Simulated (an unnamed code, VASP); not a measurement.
**GaAs: VASP beside the unnamed code**

```xyz
4
Lattice="1.8330 -6.2568 0.0000 1.8330 6.2568 0.0000 0.0000 0.0000 3.6493" Properties=species:S:1:pos:R:3 pbc="T T T"
Ga    1.8330   -2.1499    2.7370
Ga    1.8330    2.1499    0.9123
As    1.8330   -4.8066    2.7370
As    1.8330    4.8066    0.9123
```

Alike in both runs: functional PBE; k mesh 12 × 12 × 12; occupations gaussian, width 0.1 eV; no spin polarisation.

The unnamed code relaxed the structure, and its values are those at the end. VASP's run is a single point on that final structure, the one shown.

|  | VASP | unnamed code |
| --- | --- | --- |
| version | VASP 6.6.1 | unnamed code |
| potentials or method | VASP PAW PBE potentials, release 64 (Ga_d, As) | scalar-relativistic, plane waves, PAW |
| plane-wave cutoff (eV) | 520 | 420 |
| valence electrons in the cell | 36 | 56 |

```tsv
	VASP	unnamed code	unnamed code less VASP
gap on the k mesh at the Fermi level (eV)	none	none	-
pressure (GPa)	0.2	0.0	-0.16
rms of the force components (eV/Å)	0.010	0.001	-0.0090
```

A gap of «none» marks a metal or a gap that the smearing closes. With one functional, cell and mesh, what is left measures potentials, basis and numerics. VASP's potentials hold 36 valence electrons a cell and the unnamed code's 56, so a difference there can come from the potentials and not from the codes.

How long it took:

- unnamed code: 8.3 min of wall time on 1 thread of an Intel Xeon 6975P-C (Granite Rapids), started by `dft run input.yaml --threads 1 --pin off --max-ram 2560MiB --backend cpu --events-out ev --progress --plain --runs-dir out`.

Each time is that of a single run on a host shared with other jobs, which can slow it. The unnamed code's time covers its whole relaxation, of 18 steps. The unnamed code was a development build. These times show the scale of the cost.
